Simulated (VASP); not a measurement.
# Ta2C (P4/nmm) in VASP: a series of runs, part 2 of 2

VASP 6.6.1.

### Step 5. Single point, PBE

This run uses another cell than the first one, of 13.49 Å³/atom, 0.998 times its volume.

Input file INCAR:

```
ALGO     = Normal         # electronic algorithm
EDIFF    = 1E-7           # SCF threshold, eV
ENCUT    = 520            # plane-wave cutoff, eV
GGA      = PE             # functional
ISIF     = 2              # what is computed and relaxed
ISMEAR   = 0              # smearing method
LASPH    = True           # aspherical terms in the spheres
LCHARG   = False          # write CHGCAR
LREAL    = False          # projectors in reciprocal space
LWAVE    = False          # write WAVECAR
NBANDS   = 35             # bands
NELM     = 100            # most SCF steps
PREC     = Accurate       # precision mode
SIGMA    = 0.1            # smearing width, eV
```

Input file KPOINTS:

```
k-points
0
Gamma
  10 10 6
```

Input file POSCAR:

```
Ta2C
1.0
    3.5232970294      0.0000000000      0.0000000000
    0.0000000000      3.5232970294      0.0000000000
    0.0000000000      0.0000000000      6.5213565325
Ta C
4 2
Direct
    0.0000000000      0.0000000000      0.0000000000
    0.5000000000      0.5000000000      0.0000000000
    0.0000000000      0.5000000000      0.3678083712
    0.5000000000      0.0000000000      0.6321916288
    0.0000000000      0.5000000000      0.7254227528
    0.5000000000      0.0000000000      0.2745772472
```

Potentials or basis: VASP PAW PBE potentials, release 64 (Ta_pv, C).

Run with:

```sh
cat potpaw_PBE.64/Ta_pv/POTCAR potpaw_PBE.64/C/POTCAR > POTCAR
mpirun -np 1 vasp_std > vasp.out
```

OUTCAR:

```text
EDIFF = 1E-7
   ENCUT = 520
   GGA = PE
   ISIF = 2
   ISMEAR = 0
   LASPH = True
   LREAL = False
   NELM = 100
   PREC = Accurate

 ion  position               nearest neighbor table
   1  0.000  0.000  0.000-   2 2.49   2 2.49   2 2.49   2 2.49   5 2.51   6 2.51   6 2.51   5 2.51
                             3 2.98   4 2.98   3 2.98   4 2.98
   2  0.500  0.500  0.000-   1 2.49   1 2.49   1 2.49   1 2.49   6 2.51   6 2.51   5 2.51   5 2.51
                             3 2.98   3 2.98   4 2.98   4 2.98
   3  0.000  0.500  0.368-   5 2.33   6 2.56   6 2.56   6 2.56   6 2.56   1 2.98   2 2.98   2 2.98
                             1 2.98   4 3.03   4 3.03   4 3.03   4 3.03
   4  0.500  0.000  0.632-   6 2.33   5 2.56   5 2.56   5 2.56   5 2.56   1 2.98   1 2.98   2 2.98
                             2 2.98   3 3.03   3 3.03   3 3.03   3 3.03
   5  0.000  0.500  0.725-   3 2.33   2 2.51   1 2.51   1 2.51   2 2.51   4 2.56   4 2.56   4 2.56
                             4 2.56
   6  0.500  0.000  0.275-   4 2.33   2 2.51   1 2.51   2 2.51   1 2.51   3 2.56   3 2.56   3 2.56
                             3 2.56

  LATTYP: Found a simple tetragonal cell.
 ALAT       =     3.5232970294
 C/A-ratio  =     1.8509244262

  Lattice vectors:

[... 186 lines left out ...]

  energy without entropy =      -63.34924028  energy(sigma->0) =      -63.35576273

 E-fermi :   7.2814     XC(G=0): -12.9058

 val. band max:        7.2691509097   @ k =   0.3000   0.1000   0.0000
 cond. band min:       7.2880143144   @ k =   0.2000   0.2000   0.1667
 fundamental gap:      0.0188634046
 Fermi energy:         7.2814081227

 k-point     1 :       0.0000    0.0000    0.0000
  band No.  band energies     occupation
      1     -28.1367      2.00000
      2     -28.1367      2.00000
      3     -27.8629      2.00000
      4     -27.8629      2.00000
      5     -27.7506      2.00000
      6     -27.6996      2.00000
[... 901 lines left out ...]
     34      10.7084      0.00000
     35      11.2758      0.00000

 [... further k-points ...]
[... 5 lines left out ...]
  --------------------------------------------------------------------------------------
  -------------------------------------------------------------------------------------
  Total        0.2971537      0.2971537      0.2271264      0.0000000      0.0000000      0.0000000
  in kB        5.8810554      5.8810554      4.4951245      0.0000000      0.0000000      0.0000000
  external PRESSURE =       5.4190784 kB  Pullay stress =       0.0000000 kB

 VOLUME and BASIS-vectors are now :
 -----------------------------------------------------------------------------
  energy-cutoff  :      520.00
  volume of cell :       80.95
      direct lattice vectors                 reciprocal lattice vectors
     3.523297029  0.000000000  0.000000000     0.283825063  0.000000000  0.000000000
     0.000000000  3.523297029  0.000000000     0.000000000  0.283825063  0.000000000
     0.000000000  0.000000000  6.521356532     0.000000000  0.000000000  0.153342329

 POSITION                                       TOTAL-FORCE (eV/Angst)
 -----------------------------------------------------------------------------------
      0.00000      0.00000      0.00000         0.000000     -0.000000      0.000000
      1.76165      1.76165      0.00000         0.000000      0.000000      0.000000
      0.00000      1.76165      2.39861        -0.000000      0.000000     -0.000328
      1.76165      0.00000      4.12275         0.000000      0.000000      0.000328
      0.00000      1.76165      4.73074         0.000000     -0.000000     -0.005583
      1.76165      0.00000      1.79062         0.000000      0.000000      0.005583
 -----------------------------------------------------------------------------------
    total drift:                                0.000000      0.000000      0.000000

  FREE ENERGIE OF THE ION-ELECTRON SYSTEM (eV)
  ---------------------------------------------------
  free  energy   TOTEN  =       -63.3622851736 eV

  energy  without entropy=      -63.3492402795  energy(sigma->0) =      -63.35576273
```

OSZICAR:

```text
N       E                     dE             d eps       ncg     rms          rms(c)
DAV:   1     0.484018564796E+03    0.48402E+03   -0.28206E+04  5880   0.155E+03
DAV:   2    -0.425861194566E+02   -0.52660E+03   -0.51211E+03  6536   0.451E+02
DAV:   3    -0.680337656203E+02   -0.25448E+02   -0.24850E+02  7539   0.896E+01
DAV:   4    -0.686295783635E+02   -0.59581E+00   -0.59047E+00  7368   0.129E+01
DAV:   5    -0.686443364772E+02   -0.14758E-01   -0.14730E-01  7574   0.174E+00    0.351E+01
DAV:   6    -0.640421883193E+02    0.46021E+01   -0.29979E+01  7353   0.248E+01    0.181E+01
DAV:   7    -0.636816535364E+02    0.36053E+00   -0.75633E+00  7574   0.133E+01    0.980E+00
DAV:   8    -0.634215091052E+02    0.26014E+00   -0.22819E+00  7617   0.110E+01    0.254E+00
DAV:   9    -0.633661363603E+02    0.55373E-01   -0.28664E-01  7318   0.355E+00    0.563E-01
DAV:  10    -0.633631836992E+02    0.29527E-02   -0.59160E-02  7535   0.105E+00    0.309E-01
DAV:  11    -0.633624355375E+02    0.74816E-03   -0.62617E-03  7222   0.522E-01    0.147E-01
DAV:  12    -0.633623230758E+02    0.11246E-03   -0.91943E-04  7138   0.156E-01    0.482E-02
DAV:  13    -0.633622941962E+02    0.28880E-04   -0.44444E-04  7665   0.120E-01    0.308E-02
DAV:  14    -0.633622870740E+02    0.71221E-05   -0.56551E-05  7554   0.471E-02    0.955E-03
DAV:  15    -0.633622857351E+02    0.13390E-05   -0.76240E-06  7274   0.154E-02    0.410E-03
DAV:  16    -0.633622852254E+02    0.50965E-06   -0.11542E-06  6964   0.610E-03    0.196E-03
DAV:  17    -0.633622851736E+02    0.51801E-07   -0.16626E-07  4535   0.193E-03
   1 F= -.63362285E+02 E0= -.63355763E+02  d E =-.130449E-01
```

stdout:

```text
POSCAR found type information on POSCAR TaC
 POSCAR found :  2 types and       6 ions
 scaLAPACK will be used
 LDA part: xc-table for (Slater+PW92), standard interpolation
 POSCAR, INCAR and KPOINTS ok, starting setup
 FFT: planning ... GRIDC
 FFT: planning ... GRID_SOFT
 FFT: planning ... GRID
 WAVECAR not read
 entering main loop
```

Run time: 3.7 min. Hardware: 1 thread of Intel Xeon Platinum 8488C (Sapphire Rapids), shared host; peak memory 0.32 GiB.

Results:

| Item | Value |
| --- | --- |
| Free energy | -63.3623 eV |
| Pressure | 0.5 GPa |
| Largest force | 0.006 eV/Å |
| Band gap on the k mesh | zero (band 26 reaches 7.62 eV, above the bottom of band 27 at 6.53 eV) |

Forces in eV/Å, atoms in the order of the input:
```
Ta   0.000  0.000  0.000
Ta   0.000  0.000  0.000
Ta   0.000  0.000  0.000
Ta   0.000  0.000  0.000
C    0.000  0.000 -0.006
C    0.000  0.000  0.006
```

Stress tensor (GPa, compression positive):
```
0.59 0.00 0.00
0.00 0.59 0.00
0.00 0.00 0.45
```

Caveat: spin-orbit coupling is left out, which moves the levels of the heavy elements.

### Step 6. Summary

| task | cell | k mesh | cutoff (eV) | gap on the mesh (eV) | pressure (GPa) | relaxed volume (Å³/atom) | largest force (eV/Å) |
| --- | --- | --- | --- | --- | --- | --- | --- |
| relaxation of cell and atoms | relaxed from a = 3.530, b = 3.530, c = 6.513 Å, 6 atoms | 10 × 10 × 6 | 600 | none | 0.0 | 13.52 | 0.01 |
| single point | a = 3.530, b = 3.530, c = 6.513 Å, 6 atoms | 6 × 6 × 4 | 520 | none | 0.5 | - | 0.01 |
| relaxation of cell and atoms | relaxed from a = 3.736, b = 3.736, c = 5.701 Å, 6 atoms | 6 × 6 × 4 | 600 | none | 0.2 | 13.54 | 0.01 |
| single point | a = 3.523, b = 3.523, c = 6.521 Å, 6 atoms | 10 × 10 × 6 | 520 | none | 0.5 | - | 0.01 |

Alike in all rows: level PBE; potentials or basis VASP PAW PBE potentials, release 64 (Ta_pv, C); no spin polarisation; smearing gaussian 0.1 eV.

Caveats: spin-orbit coupling is left out, which moves the levels of the heavy elements.

Absolute energies hang on the potentials; compare differences alone.
